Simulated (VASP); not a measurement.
# InSe (R3m) in VASP: notebook, part 2 of 2

VASP 6.6.1. Earlier steps stand in the parts before.

### 3 Single point, PBEsol

The input, INCAR:

```
SYSTEM = InSe
ALGO = Normal ; EDIFF = 1E-6
ENCUT = 520 ; GGA = PS
ISIF = 2 ; ISMEAR = 0
LASPH = .True. ; LCHARG = .True.
LELF = .True. ; LREAL = .False.
LVHAR = .True. ; LWAVE = .False.
NBANDS = 27 ; NELM = 60
PREC = Accurate ; SIGMA = 0.02
```

The input, KPOINTS:

```
k-points
0
Gamma
  12 12 12
  0 0 0
```

The input, POSCAR:

```
InSe
1.0
    2.0184887456      1.1653750206      8.3027171543
   -2.0184887456      1.1653750206      8.3027171543
    0.0000000000     -2.3307500413      8.3027171543
In Se
2 2
Direct
   -0.0003856651     -0.0003856651     -0.0003856651
    0.1117587348      0.1117587348      0.1117587348
    0.6147242528      0.6147242528      0.6147242528
    0.8299026775      0.8299026775      0.8299026775
```

Potentials or basis: VASP PAW PBE potentials, release 64 (In_d, Se).

Started as:

```
$ cat potpaw_PBE.64/In_d/POTCAR potpaw_PBE.64/Se/POTCAR > POTCAR
$ mpirun -np 1 vasp_std > vasp.out
```

OUTCAR:

```text
SYSTEM = InSe
   EDIFF = 1E-6
   ENCUT = 520
   GGA = PS
   ISIF = 2
   ISMEAR = 0
   LASPH = .True.
   LREAL = .False.
   NELM = 60
   PREC = Accurate

 ion  position               nearest neighbor table
   1  1.000  1.000  1.000-   3 2.66   3 2.66   3 2.66   2 2.79
   2  0.112  0.112  0.112-   4 2.66   4 2.66   4 2.66   1 2.79
   3  0.615  0.615  0.615-   1 2.66   1 2.66   1 2.66
   4  0.830  0.830  0.830-   2 2.66   2 2.66   2 2.66

  LATTYP: Found a trigonal (rhomboedric) cell.
 ALAT       =     8.6236597741
 COS(alpha) =     0.8904280396

  Lattice vectors:

 A1 = (   2.0184887456,   1.1653750206,   8.3027171543)
 A2 = (  -2.0184887456,   1.1653750206,   8.3027171543)
 A3 = (   0.0000000000,  -2.3307500413,   8.3027171543)

Analysis of symmetry for initial positions (statically):
=====================================================================
 Subroutine PRICEL returns:
 Original cell was already a primitive cell.

 Routine SETGRP: Setting up the symmetry group for a
 trigonal (rhombohedral) supercell.

 Subroutine GETGRP returns: Found  6 space group operations
 (whereof  6 operations were pure point group operations)
 out of a pool of 12 trial point group operations.

The static configuration has the point symmetry C_3v.

Analysis of symmetry for dynamics (positions and initial velocities):
=====================================================================
 Subroutine PRICEL returns:
 Original cell was already a primitive cell.

 Routine SETGRP: Setting up the symmetry group for a
 trigonal (rhombohedral) supercell.

 Subroutine GETGRP returns: Found  6 space group operations
 (whereof  6 operations were pure point group operations)
 out of a pool of 12 trial point group operations.

The dynamic configuration has the point symmetry C_3v.
[... 118 lines left out ...]
   ISMEAR =     0;   SIGMA  =   0.02  broadening in eV -4-tet -1-fermi 0-gaus
   EFERMI_NEDOS =   21; number of points for ismear=-14 and -15
   IALGO  =     38    algorithm
   IMIX   =      4    mixing-type and parameters
     AMIX     =   0.40;   BMIX     =  1.00
     AMIX_MAG =   1.60;   BMIX_MAG =  1.00
  volume/ion in A,a.u.               =      29.30       197.70
  Fermi-wavevector in a.u.,A,eV,Ry     =   1.124730  2.125431 17.211602  1.265017
  Thomas-Fermi vector in A             =   2.261403
   LORBIT       =      0    0 simple, 1 ext, 2 COOP (PROOUT), +10 PAW based schemes
   GGA     = PS    functional components
   LHFCALC =     F    Hartree Fock is set to
   AEXX    =    0.0000 exact exchange contribution
   IVDW    =     0    specifies the selected vdW correction
   LEPSILON=     F    determine dielectric tensor
   LRPA    =     F    only Hartree local field effects (RPA)
 non-spin polarized calculation
 Gauss-broadening in eV      SIGMA  =   0.02
  energy-cutoff  :      520.00
  volume of cell :      117.18
 maximum number of plane-waves:      3183
   NGX = 33   NGY = 33   NGZ = 33

 number of electron      37.9999997 magnetization

 Free energy of the ion-electron system (eV)
  ---------------------------------------------------
  ext. energy  EPLUGINS =         0.00000000
  ---------------------------------------------------
  free energy    TOTEN  =       -15.59189215 eV

  energy without entropy =      -15.59189215  energy(sigma->0) =      -15.59189215

 E-fermi :   4.1075     XC(G=0):  -9.1110

 val. band max:        4.0056066956   @ k =   0.5000   0.5000   0.5000
 cond. band min:       4.1984468584   @ k =   0.5000   0.5000   0.5000
 fundamental gap:      0.1928401628
 Fermi energy:         4.1074768635

 k-point     1 :       0.0000    0.0000    0.0000
  band No.  band energies     occupation
      1     -10.7725      2.00000
      2     -10.5821      2.00000
      3     -10.5821      2.00000
      4     -10.4970      2.00000
      5     -10.4970      2.00000
      6     -10.4891      2.00000
[... 709 lines left out ...]
     26      10.9013      0.00000
     27      11.6122      0.00000

 [... further k-points ...]

------------------------ aborting loop because EDIFF is reached ----------------------------------------

  FORCE on cell =-STRESS in cart. coord.  units (eV):
  Direction    XX          YY          ZZ          XY          YZ          ZX
  --------------------------------------------------------------------------------------
  -------------------------------------------------------------------------------------
  Total       -0.5855405     -0.5855405     -0.4447186      0.0000000      0.0000000      0.0000000
  in kB       -8.0057869     -8.0057869     -6.0804031      0.0000000      0.0000000      0.0000000
  external PRESSURE =      -7.3639923 kB  Pullay stress =       0.0000000 kB

 VOLUME and BASIS-vectors are now :
 -----------------------------------------------------------------------------
  energy-cutoff  :      520.00
  volume of cell :      117.18
      direct lattice vectors                 reciprocal lattice vectors
     2.018488746  1.165375021  8.302717154     0.247710076  0.143015479  0.040147500
    -2.018488746  1.165375021  8.302717154    -0.247710076  0.143015479  0.040147500
     0.000000000 -2.330750041  8.302717154     0.000000000 -0.286030958  0.040147500

 POSITION                                       TOTAL-FORCE (eV/Angst)
 -----------------------------------------------------------------------------------
      0.00000     -0.00000     24.89855         0.000000      0.000000     -0.041030
      0.00000     -0.00000      2.78370         0.000000     -0.000000      0.033902
      0.00000     -0.00000     15.31164         0.000000     -0.000000      0.147705
      0.00000     -0.00000     20.67134         0.000000      0.000000     -0.140576
 -----------------------------------------------------------------------------------
    total drift:                               -0.000000     -0.000000     -0.000542

  FREE ENERGIE OF THE ION-ELECTRON SYSTEM (eV)
  ---------------------------------------------------
  free  energy   TOTEN  =       -15.5918921501 eV

  energy  without entropy=      -15.5918921501  energy(sigma->0) =      -15.59189215
```

OSZICAR:

```text
N       E                     dE             d eps       ncg     rms          rms(c)
DAV:   1     0.336388256772E+03    0.33639E+03   -0.17219E+04 10212   0.154E+03
DAV:   2     0.240758615800E+02   -0.31231E+03   -0.30287E+03 10309   0.384E+02
DAV:   3    -0.142670174221E+02   -0.38343E+02   -0.37665E+02 12906   0.144E+02
DAV:   4    -0.159820239146E+02   -0.17150E+01   -0.17099E+01 12021   0.313E+01
DAV:   5    -0.160551457324E+02   -0.73122E-01   -0.73108E-01 15715   0.631E+00    0.629E+00
DAV:   6    -0.156234145827E+02    0.43173E+00   -0.84854E-01 14453   0.156E+01    0.383E+00
DAV:   7    -0.155953378662E+02    0.28077E-01   -0.30865E-01 13973   0.406E+00    0.115E+00
DAV:   8    -0.155917754941E+02    0.35624E-02   -0.26291E-02 15468   0.174E+00    0.522E-01
DAV:   9    -0.155918201983E+02   -0.44704E-04   -0.47700E-03 12829   0.529E-01    0.143E-01
DAV:  10    -0.155918367801E+02   -0.16582E-04   -0.32076E-04 14022   0.139E-01    0.704E-02
DAV:  11    -0.155918934253E+02   -0.56645E-04   -0.11059E-04 13076   0.983E-02    0.202E-02
DAV:  12    -0.155918894335E+02    0.39918E-05   -0.15958E-05 15531   0.473E-02    0.131E-02
DAV:  13    -0.155918916139E+02   -0.21804E-05   -0.34114E-06  9734   0.106E-02    0.662E-03
DAV:  14    -0.155918921501E+02   -0.53616E-06   -0.15627E-06  9015   0.164E-02
   1 F= -.15591892E+02 E0= -.15591892E+02  d E =-.679391E-14
```

stdout:

```text
POSCAR found type information on POSCAR InSe
 POSCAR found :  2 types and       4 ions
 scaLAPACK will be used
 -----------------------------------------------------------------------------
|                                                                             |
|                                                                             |
|     You enforced a specific xc type in the INCAR file but a different       |
|     I HOPE YOU KNOW WHAT YOU ARE DOING!                                     |
|                                                                             |
 -----------------------------------------------------------------------------

 LDA part: xc-table for (Slater+PW92), standard interpolation
 POSCAR, INCAR and KPOINTS ok, starting setup
 FFT: planning ... GRIDC
 FFT: planning ... GRID_SOFT
 FFT: planning ... GRID
 WAVECAR not read
 entering main loop
```

Run time: 20 min. Hardware: 1 thread of Intel Xeon 6975P-C (Granite Rapids), shared host; peak memory 0.88 GiB.

Results:

| Property | Result |
| --- | --- |
| Free energy | -15.5919 eV |
| Pressure | -0.7 GPa |
| Largest force | 0.148 eV/Å |
| Band gap on the k mesh | 0.19 eV |

Forces in eV/Å, atoms in the order of the input:
```
In   0.000  0.000 -0.041
In   0.000  0.000  0.034
Se   0.000  0.000  0.148
Se   0.000  0.000 -0.141
```

Levels at points of the mesh, in eV from the valence-band top:
```tsv
k point	band 17	band 18	band 19	band 20	band 21	band 22
(0.00, 0.00, 0.00)	-1.39	-1.25	-1.25	1.62	1.90	4.20
(0.50, 0.00, 0.00)	-2.41	-2.23	-1.69	1.02	1.86	3.57
(0.50, 0.50, 0.00)	-2.57	-2.03	-1.54	0.98	1.88	3.19
(0.50, 0.50, 0.50)	-1.17	-1.17	0.00	0.19	1.98	4.10
```

Caveat: the PAW data sets were made with another functional, which shifts forces and pressure a little; spin-orbit coupling is left out, which moves the levels of the heavy elements.

### 4 Against experiment

Step 2. A measured gap of InSe is 1.25 eV (300 K; “The Interaction of Hydrogen with the van der Waals Crystal γ-InSe”, 2020, pmc:7321205); the calculated 0.28 eV misses it by -0.97 eV. Spin-orbit coupling on In, Se is left out. The value is that of PBE+D3(BJ) on a finite k mesh, which can miss the band edges, without temperature or zero-point motion. Semilocal functionals fall short of measured gaps as a rule.

Step 3. Measured gap of InSe: 1.25 eV (300 K; “The Interaction of Hydrogen with the van der Waals Crystal γ-InSe”, 2020, pmc:7321205). This calculation gives 0.19 eV (-1.06 eV). So large a miss can be the level of theory's own, or it may mean another phase, state or a wrong row. Spin-orbit coupling on In, Se is left out. The value is that of PBEsol on a finite k mesh, which can miss the band edges, without temperature or zero-point motion. Semilocal functionals fall short of measured gaps as a rule.
